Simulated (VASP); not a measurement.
The system is SrTiO3.

```
Sr Ti O
1.0
     3.90685    0.00000    0.00000
     0.00000    3.90685    0.00000
     0.00000    0.00000    3.90685
Sr Ti O
1 1 3
Cartesian
  0.0000 0.0000 0.0000
  1.9534 1.9534 1.9534
  1.9534 0.0000 1.9534
  1.9534 1.9534 0.0000
  0.0000 1.9534 1.9534
```

Base run:

- Program: VASP 6.6.1
- Functional: r2SCAN
- Potentials or basis: VASP PAW PBE potentials, release 64 (Sr_sv, Ti_sv, O)
- Cutoff: 660 eV
- k mesh: 6 × 6 × 6
- Occupations: gaussian, width 0.01 eV
- Spin: no spin polarisation

Its results: band gap on the k mesh 2.27 eV (least direct gap 2.66 eV); pressure 0.7 GPa.

Q: The run is repeated on the same cell with these changes: functional from r2SCAN to PBE; cutoff from 660 eV to 600 eV. What comes out?

A: Band gap on the k mesh 1.85 eV (least direct gap 2.21 eV); pressure 4.5 GPa.

Caveats: the PAW data sets were made with another functional, which shifts forces and pressure a little (at least some runs); the cell stands under pressure (at least some runs).

A k mesh can miss the band edges.

Wall times with 5 atoms in the input: PBE single point, 29 s on one MPI rank of Intel Xeon (Emerald Rapids); r2SCAN single point, 2.5 min on one MPI rank of Intel Xeon 8481C. Launch command: `mpirun -np 1 vasp_std > vasp.out`. This isn't a like-for-like benchmark. The hosts were shared with other jobs.
